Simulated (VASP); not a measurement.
# ScRu3 (R3m) in VASP: relaxation of the atoms with PBEsol

Aim: the relaxation of the atoms of ScRu3 with PBEsol.

Program: VASP 6.6.1. These are calculated values, not measurements. Logs are shortened: lines on timing, memory, paths and dates and some standing lists are left out, and cuts for length are marked.

**1. The cell of the first run**

Symmetry: R3m, No. 160, trigonal system. The conventional cell has a = 5.570 Å, b = 5.570 Å, c = 6.822 Å, α = 90.00°, β = 90.00°, γ = 120.00°. Sc (site symmetry 3m) has 12 Ru at 2.58 to 3.00 Å within 3.4 Å. Ru (site symmetry m) has 4 Sc at 2.58 to 3.00 Å and 8 Ru at 2.78 Å within 3.4 Å.

**2. Relaxation of the atoms, PBEsol**

The input, INCAR:

```
  ALGO = Normal
  EDIFF = 1E-7
  EDIFFG = -0.02
  ENCUT = 520
  GGA = PS
  IBRION = 2
  ISIF = 2
  ISMEAR = -1
  LASPH = T
  LCHARG = F
  LREAL = F
  LWAVE = F
  NELM = 80
  NSW = 60
  PREC = Accurate
  SIGMA = 0.1
```

The input, KPOINTS:

```
k-points
0
Gamma
  5 5 5
```

The input, POSCAR:

```
ScRu3
1.0
    3.9384400000      0.0000000000      0.0000000000
    0.0000000000      3.9384400000      0.0000000000
    0.0000000000      0.0000000000      3.9384400000
Sc Ru
1 3
Direct
    0.0380900000     -0.0380900000      0.0380900000
    0.0000000000      0.5000000000      0.5000000000
    0.5000000000      0.0000000000      0.5000000000
    0.5000000000      0.5000000000      0.0000000000
```

Potentials or basis: VASP PAW PBE potentials, release 64 (Sc_sv, Ru_pv).

Started as:

```sh
> cat potpaw_PBE.64/Sc_sv/POTCAR potpaw_PBE.64/Ru_pv/POTCAR > POTCAR
> mpirun -np 1 vasp_std > vasp.out
```

OUTCAR:

```text
EDIFF = 1E-7
   EDIFFG = -0.02
   ENCUT = 520
   GGA = PS
   IBRION = 2
   ISIF = 2
   ISMEAR = -1
   LASPH = T
   LREAL = F
   NELM = 80
   NSW = 60
   PREC = Accurate

 ion  position               nearest neighbor table
   1  0.038  0.962  0.038-   2 2.58   3 2.58   4 2.58   4 2.80   2 2.80   2 2.80   3 2.80   3 2.80
                             4 2.80   2 3.00   4 3.00   3 3.00
   2  0.000  0.500  0.500-   1 2.58   3 2.78   4 2.78   4 2.78   3 2.78   3 2.78   4 2.78   4 2.78
                             3 2.78   1 2.80   1 2.80   1 3.00
   3  0.500  0.000  0.500-   1 2.58   2 2.78   4 2.78   4 2.78   2 2.78   4 2.78   4 2.78   2 2.78
                             2 2.78   1 2.80   1 2.80   1 3.00
   4  0.500  0.500  0.000-   1 2.58   2 2.78   3 2.78   2 2.78   3 2.78   3 2.78   3 2.78   2 2.78
                             2 2.78   1 2.80   1 2.80   1 3.00

  LATTYP: Found a simple cubic cell.
 ALAT       =     3.9384400000

  Lattice vectors:

 A1 = (   3.9384400000,   0.0000000000,   0.0000000000)
 A2 = (   0.0000000000,   3.9384400000,   0.0000000000)
 A3 = (   0.0000000000,   0.0000000000,   3.9384400000)

Analysis of symmetry for initial positions (statically):
=====================================================================
 Subroutine PRICEL returns:
 Original cell was already a primitive cell.

 Routine SETGRP: Setting up the symmetry group for a
 simple cubic supercell.

 Subroutine GETGRP returns: Found  6 space group operations
 (whereof  6 operations were pure point group operations)
 out of a pool of 48 trial point group operations.

The static configuration has the point symmetry C_3v.

Analysis of symmetry for dynamics (positions and initial velocities):
=====================================================================
 Subroutine PRICEL returns:
 Original cell was already a primitive cell.

 Routine SETGRP: Setting up the symmetry group for a
 simple cubic supercell.

 Subroutine GETGRP returns: Found  6 space group operations
 (whereof  6 operations were pure point group operations)
 out of a pool of 48 trial point group operations.

The dynamic configuration has the point symmetry C_3v.

 Subroutine INISYM returns: Found  6 space group operations
 (whereof  6 operations are pure point group operations),
 and found     1 'primitive' translations

----------------------------------------------------------------------------------------

                                     Primitive cell

  volume of cell :      61.0904

  direct lattice vectors                    reciprocal lattice vectors
     3.938440000  0.000000000  0.000000000     0.253907639  0.000000000  0.000000000
     0.000000000  3.938440000  0.000000000     0.000000000  0.253907639  0.000000000
[... 91 lines left out ...]
   POTIM  = 0.5000    time-step for ionic-motion
   TEBEG  =    0.0;   TEEND  =   0.0 temperature during run
   PSTRESS=    0.0 pullay stress
   NELECT =      53.0000    total number of electrons
   NUPDOWN=      -1.0000    fix difference up-down
   EMIN   =  10.00;   EMAX   =-10.00  energy-range for DOS
   EFERMI =   0.00;   METHOD = LEGACY
   ISMEAR =    -1;   SIGMA  =   0.10  broadening in eV -4-tet -1-fermi 0-gaus
   EFERMI_NEDOS =   21; number of points for ismear=-14 and -15
   IALGO  =     38    algorithm
   IMIX   =      4    mixing-type and parameters
     AMIX     =   0.40;   BMIX     =  1.00
     AMIX_MAG =   1.60;   BMIX_MAG =  1.00
  volume/ion in A,a.u.               =      15.27       103.06
  Fermi-wavevector in a.u.,A,eV,Ry     =   1.561382  2.950584 33.169838  2.437914
  Thomas-Fermi vector in A             =   2.664456
   LORBIT       =      0    0 simple, 1 ext, 2 COOP (PROOUT), +10 PAW based schemes
   GGA     = PS    functional components
   LHFCALC =     F    Hartree Fock is set to
   AEXX    =    0.0000 exact exchange contribution
   IVDW    =     0    specifies the selected vdW correction
   LEPSILON=     F    determine dielectric tensor
   LRPA    =     F    only Hartree local field effects (RPA)
 conjugate gradient relaxation of ions
 non-spin polarized calculation
  energy-cutoff  :      520.00
  volume of cell :       61.09
 maximum number of plane-waves:      1654
 NGX is ok and might be reduce to    30
   NGX = 15   NGY = 15   NGZ = 15

--------------------------------------- Ionic step        1  -------------------------------------------

 number of electron      52.9999967 magnetization

 Free energy of the ion-electron system (eV)
  ---------------------------------------------------
  ext. energy  EPLUGINS =         0.00000000
  ---------------------------------------------------
  free energy    TOTEN  =       -36.81708091 eV

  energy without entropy =      -36.62741154  energy(sigma->0) =      -36.72224623

------------------------ aborting loop because EDIFF is reached ----------------------------------------

  FORCE on cell =-STRESS in cart. coord.  units (eV):
  Direction    XX          YY          ZZ          XY          YZ          ZX
  --------------------------------------------------------------------------------------
  -------------------------------------------------------------------------------------
  Total       -2.6246727     -2.6246727     -2.6246727     -0.1666103     -0.1666103      0.1666103
  in kB      -68.8355883    -68.8355883    -68.8355883     -4.3695799     -4.3695799      4.3695799
  external PRESSURE =     -68.8355883 kB  Pullay stress =       0.0000000 kB
[... 95 lines left out ...]
  FREE ENERGIE OF THE ION-ELECTRON SYSTEM (eV)
  ---------------------------------------------------
  free  energy   TOTEN  =       -37.0835668909 eV

  energy  without entropy=      -36.8802016826  energy(sigma->0) =      -36.98188429

[... ionic steps 4 to 7 ...]

--------------------------------------- Ionic step        8  -------------------------------------------

 number of electron      53.0000018 magnetization

------------------------ aborting loop because EDIFF is reached ----------------------------------------
[... 71 lines left out ...]
--------------------------------------- Ionic step       10  -------------------------------------------

 number of electron      53.0000019 magnetization

 Free energy of the ion-electron system (eV)
  ---------------------------------------------------
  ext. energy  EPLUGINS =         0.00000000
  ---------------------------------------------------
  free energy    TOTEN  =       -37.09730256 eV

  energy without entropy =      -36.90198500  energy(sigma->0) =      -36.99964378

 E-fermi :   9.4328     XC(G=0): -13.1818

 val. band max:        9.4285591960   @ k =   0.4000   0.4000   0.0000
 cond. band min:       9.4374599492   @ k =   0.4000  -0.4000   0.4000
 fundamental gap:      0.0089007532
 Fermi energy:         9.4327774458

 k-point     1 :       0.0000    0.0000    0.0000
  band No.  band energies     occupation
      1     -38.5277      2.00000
      2     -33.0494      2.00000
      3     -33.0494      2.00000
      4     -33.0494      2.00000
      5     -32.6697      2.00000
      6     -32.6697      2.00000
[... 666 lines left out ...]
  FREE ENERGIE OF THE ION-ELECTRON SYSTEM (eV)
  ---------------------------------------------------
  free  energy   TOTEN  =       -37.0973025591 eV

  energy  without entropy=      -36.9019850049  energy(sigma->0) =      -36.99964378

 reached required accuracy - stopping structural energy minimisation
```

Run time: 7 min. Hardware: 1 thread of AMD EPYC 7R13, shared host; peak memory 0.15 GiB.

What came out:

* Free energy: -37.0973 eV
* Energy gained by relaxing: 70.1 meV/atom
* Ionic steps: 10
* Pressure after relaxing: -9.2 GPa
* Band gap on the k mesh: zero (an odd number of electrons rules out a gap without spin polarisation)

The path:
```csv
step,energy change (eV),largest force (eV/Å),pressure (GPa)
1,0.0000,2.1665,-6.88
2,-0.2461,0.6715,-8.62
3,-0.2665,0.1312,-8.58
4,-0.2664,0.1372,-8.60
5,-0.2694,0.1235,-8.73
6,-0.2762,0.0856,-9.01
7,-0.2796,0.0415,-9.15
8,-0.2802,0.0332,-9.17
9,-0.2802,0.0295,-9.17
10,-0.2802,0.0010,-9.17
```

Final structure:
```yaml
crystal:
  lattice:
    - [3.93844, 0.00000, 0.00000]
    - [0.00000, 3.93844, 0.00000]
    - [0.00000, 0.00000, 3.93844]
  atoms:
    - { symbol: Sc, position: [0.00957, 0.99043, 0.00957] }
    - { symbol: Ru, position: [0.00945, 0.49046, 0.50954] }
    - { symbol: Ru, position: [0.50954, 0.99055, 0.50954] }
    - { symbol: Ru, position: [0.50954, 0.49046, 0.00945] }
```

Levels at points of the mesh, in eV from the Fermi level:
| k point | band 24 | band 25 | band 26 | band 27 | band 28 | band 29 | band 30 | band 31 |
| --- | --- | --- | --- | --- | --- | --- | --- | --- |
| (0.00, 0.00, 0.00) | 0.65 | 0.65 | 1.78 | 2.22 | 2.22 | 2.22 | 3.85 | 3.85 |

Caveat: the PAW data sets were made with another functional, which shifts forces and pressure a little.
